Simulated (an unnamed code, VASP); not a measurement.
# One calculation of NbN, two programs

INCAR

```
SYSTEM = NbN
PREC = Accurate ; ENCUT = 520
EDIFF = 1E-8 ; ISMEAR = -1
SIGMA = 0.08 ; LREAL = .FALSE.
LASPH = .TRUE. ; NELM = 120
ALGO = Normal ; ISIF = 2
LWAVE = .FALSE. ; LCHARG = .FALSE.
GGA = CA ; LEFG = .TRUE.
NBANDS = 16 ; GGA_COMPAT = .FALSE.
```

The input KPOINTS:

```
Automatic mesh
0
G
  13 13 13
  0 0 0
```

File POSCAR:

```
NbN
1.0
    0.0000000000      2.1945000000      2.2603350000
    2.1945000000      0.0000000000      2.2603350000
    2.1945000000      2.1945000000      0.0000000000
Nb N
1 1
Direct
    0.5000000000      0.5000000000      0.5000000000
    0.0000000000      0.0000000000      0.0000000000
```

Input for the unnamed code:

```yaml
crystal:
  lattice:
    - [0.0, 2.1945, 2.260335]
    - [2.1945, 0.0, 2.260335]
    - [2.1945, 2.1945, 0.0]
  atoms:
    - { symbol: Nb, position: [0.5, 0.5, 0.5] }
    - { symbol: "N", position: [0.0, 0.0, 0.0] }
kpoints:
  mp_grid: { grid: [13, 13, 13] }
scf:
  occupations: { method: fermi_dirac, width: 0.08 }
hamiltonian:
  xc: lda
  pseudopotentials: { kind: all_electron, datasets: crystal }
output:
  forces: true
  stress: true
  eigenvalues: true
  efg: { contact_densities: true }
```

Change from the starting cell: zz strain of +3 %, crystal datasets.

Alike in both runs: task electric field gradients; functional LDA; k mesh 13 × 13 × 13; occupations fermi-dirac, width 0.08 eV; no spin polarisation.

|  | VASP | unnamed code |
| --- | --- | --- |
| version | VASP 6.6.1 | unnamed code |
| potentials or method | VASP PAW LDA potentials, release 64 (Nb_sv, N), cutoff 520 eV | all-electron PAW with datasets made for the crystal, scalar-relativistic |

|  | VASP | unnamed code | unnamed code less VASP |
| --- | --- | --- | --- |
| pressure (GPa) | -15.7 | -15.8 | -0.04 |
| traceless stress, the component that is largest in VASP (GPa) | -9.26 | -9.23 | +0.033 |
| size of Vzz on the site where it differs most (V/Å²) | 10.9 | 10.3 | -0.57 |

LDA's correlation is that of Perdew and Zunger in VASP and of Perdew and Wang (1992) in the unnamed code. The unnamed code ran all-electron here, and VASP with PAW potentials.

Cost of the runs:

|  | unnamed code | VASP |
| --- | --- | --- |
| wall time | 8.8 s | not given |
| run on | 1 thread | 1 core |
| processor | Intel Xeon 6975P-C (Granite Rapids) | Intel Xeon 6975P-C |
| launch command | `dft run input.yaml --threads 1 --pin off --max-ram 3072MiB --backend cpu --events-out ev --progress --plain --runs-dir out` | `mpirun -np 1 vasp_std > vasp.out` |

Each run was timed once on a host shared with other jobs, which can slow it. A run may also have computed things that aren't shown. The unnamed code was a development build.
